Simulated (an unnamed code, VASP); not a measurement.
B6Br in VASP and in the unnamed code

```
B Br
1.0
     4.24285    0.00000    0.00000
     0.00000    4.24285    0.00000
     0.00000    0.00000    4.24285
B Br
6 1
Direct
  0.19749 0.50000 0.50000
  0.50000 0.19749 0.50000
  0.80251 0.50000 0.50000
  0.50000 0.80251 0.50000
  0.50000 0.50000 0.19749
  0.50000 0.50000 0.80251
  0.00000 0.00000 0.00000
```

Change from the starting cell: species swapped into the SiB6 type (Pm-3m, No. 221).

Alike in both runs: functional PBE; k mesh 4 × 4 × 4; occupations gaussian, width 0.1 eV; no spin polarisation.

The unnamed code relaxed the structure, and its values are those at the end. VASP's run is a single point on that final structure, the one shown.

```csv
,VASP,unnamed code
version,VASP 6.6.1,unnamed code
potentials or method,"VASP PAW PBE potentials, release 64 (B, Br)","scalar-relativistic, plane waves, PAW"
plane-wave cutoff (eV),520,420
valence electrons in the cell,25,25
```

|  | VASP | unnamed code | unnamed code less VASP |
| --- | --- | --- | --- |
| gap on the k mesh at the Fermi level (eV) | none | none | - |
| pressure (GPa) | -0.3 | -0.3 | 0.00 |
| rms of the force components (eV/Å) | 0.011 | 0.007 | -0.0048 |

A gap of «none» marks a metal or a gap that the smearing closes. The functional is the same, so the differences come from potentials, cutoffs and numerics.

The k mesh is coarse, so the values compare programs but aren't converged.

Cost of the runs:

|  | VASP | unnamed code |
| --- | --- | --- |
| wall time | not given | 2.1 s |
| run on | 1 core | 1 thread |
| processor | Intel Xeon Platinum 8488C (Sapphire Rapids) | AMD EPYC 9R45 (Zen 5) |
| launch command | `mpirun -np 1 vasp_std > vasp.out` | `dft run input.yaml --threads 1 --pin off --max-ram 2048MiB --backend cpu --events-out ev --progress --plain --runs-dir out` |

Each run was timed once on a shared host, so it is rough. The unnamed code's time covers its whole relaxation, of 5 steps. The unnamed code was a development build.
